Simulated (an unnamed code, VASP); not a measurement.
## ZnCu: VASP beside the unnamed code

```
Zn Cu
1.0
     3.00276    0.00000    0.00000
     0.00000    3.00276    0.00000
     0.00000    0.00000    3.00276
Zn Cu
1 1
Direct
  0.50000 0.50000 0.50000
  0.00000 0.00000 0.00000
```

Change from the starting cell: volume scaled by 1.06.

Alike in both runs: task single point; functional PBE; k mesh 14 × 14 × 14; occupations fermi-dirac, width 0.08 eV; no spin polarisation.

|  | VASP | unnamed code |
| --- | --- | --- |
| version | VASP 6.6.1 | unnamed code |
| potentials or method | VASP PAW PBE potentials, release 64 (Zn, Cu), cutoff 520 eV | all-electron LAPW, scalar-relativistic |

|  | VASP | unnamed code | unnamed code less VASP |
| --- | --- | --- | --- |
| pressure (GPa) | -3.6 | -4.1 | -0.47 |

The unnamed code ran all-electron here, and VASP with PAW potentials.
